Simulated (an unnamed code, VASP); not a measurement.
One calculation of Tl, two programs

```xyz
1
Lattice="-1.9410 1.9410 1.9895 1.9410 -1.9410 1.9895 1.9410 1.9410 -1.9895" Properties=species:S:1:pos:R:3 pbc="T T T"
Tl    0.0000    0.0000    0.0000
```

Change from the starting cell: strain +0.000 along x and y, +0.025 along z, atoms carried along.

Alike in both runs: task single point; functional PBEsol; k mesh 18 × 18 × 18; occupations gaussian, width 0.15 eV; no spin polarisation.

|  | VASP | unnamed code |
| --- | --- | --- |
| version | VASP 6.6.1 | unnamed code |
| potentials or method | VASP PAW PBE potentials, release 64 (Tl_d) | scalar-relativistic, plane waves, PAW |
| plane-wave cutoff (eV) | 520 | 420 |
| valence electrons in the cell | 13 | 13 |

```csv
,VASP,unnamed code,unnamed code less VASP
gap on the k mesh at the Fermi level (eV),none,none,-
pressure (GPa),-1.6,-1.6,+0.05
"traceless stress, the component that is largest in VASP (GPa)",-0.19,-0.19,0.000
```

VASP's potentials were made for PBE, not for PBEsol. A gap of «none» marks a metal or a gap that the smearing closes. With one functional, cell and mesh, what is left measures potentials, basis and numerics.

Neither program's run includes spin-orbit coupling.

Time and hardware:

|  | VASP | unnamed code |
| --- | --- | --- |
| wall time | not given | 5.6 s |
| run on | 1 core | 1 thread |
| processor | Intel Xeon 6975P-C (Granite Rapids) | Arm Neoverse V2 |
| launch command | `mpirun -np 1 vasp_std > vasp.out` | `dft run input.yaml --threads 1 --pin off --max-ram 2560MiB --backend cpu --events-out ev --progress --plain --runs-dir out` |

Each run was timed once on a host shared with other jobs, which can slow it. A time includes anything else that the run computed. The unnamed code was a development build. These times show the scale of the cost.
